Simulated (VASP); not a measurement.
## AlRu: elastic constants with PBEsol

AlRu:

```
CELL_PARAMETERS angstrom
2.94718 0.00000 0.00000
0.00000 2.94718 0.00000
0.00000 0.00000 2.94718
ATOMIC_POSITIONS crystal
Al 0.00000 0.00000 0.00000
Ru 0.50000 0.50000 0.50000
```

```yaml
Program: VASP 6.6.1
Task: elastic constants
Functional: PBEsol
Potentials_or_basis: VASP PAW PBE potentials, release 64 (Al, Ru_pv)
Cutoff: 600 eV
k_mesh: 16 × 16 × 16
Occupations: fermi-dirac, width 0.08 eV
Spin: no spin polarisation
Dipole_correction: no
Ions_in_elastic_constants: relaxed
Further_INCAR_settings: ALGO = Normal; EDIFF = 1e-08; IBRION = 6; POTIM = 0.015; NSW = 1; ISIF = 3
```

The elastic constants C11, C12, C44 are 380, 186, 150 GPa and the voigt bulk modulus is 251 GPa. The highest phonon frequency at Γ, LO-TO splitting left out is 341 cm⁻¹.

Phonon frequencies in cm⁻¹ (negative: imaginary):
```tsv
q point	frequencies
(0.000, 0.000, 0.000)	0 0 0 341 341 341
```

Elastic tensor in Voigt notation (GPa, in the Cartesian axes of the cell as first typed):
```
380 186 186   0   0   0
186 380 186   0   0   0
186 186 380   0   0   0
  0   0   0 150   0   0
  0   0   0   0 150   0
  0   0   0   0   0 150
```

Clamped-ion elastic tensor (GPa):
```
380 186 186   0   0   0
186 380 186   0   0   0
186 186 380   0   0   0
  0   0   0 150   0   0
  0   0   0   0 150   0
  0   0   0   0   0 150
```

Wall time 11 min on 1 thread of Intel(R) Xeon(R) 6975P-C (Granite Rapids), on a shared host, peak memory 0.82 GiB.

Pressure term: the cell is under a pressure of 7.1 GPa, the mean of the first three numbers on the first "in kB" line of OUTCAR. With IBRION = 6, VASP's tables follow a convention in which the nine constants of the upper-left block (C11, C12, …, C33) lack the cell's pressure, while stability, moduli and sound speeds follow from the slopes of stress against strain, which include it. So 7.1 GPa was added to those nine, and the others, such as C44, are unchanged. That makes C11 380 GPa in place of 373, and the Voigt bulk modulus 251 GPa in place of 244.

Caveat: the cell is under stress, which shifts elastic constants; the PAW data sets were made with another functional, which shifts forces and pressure a little.
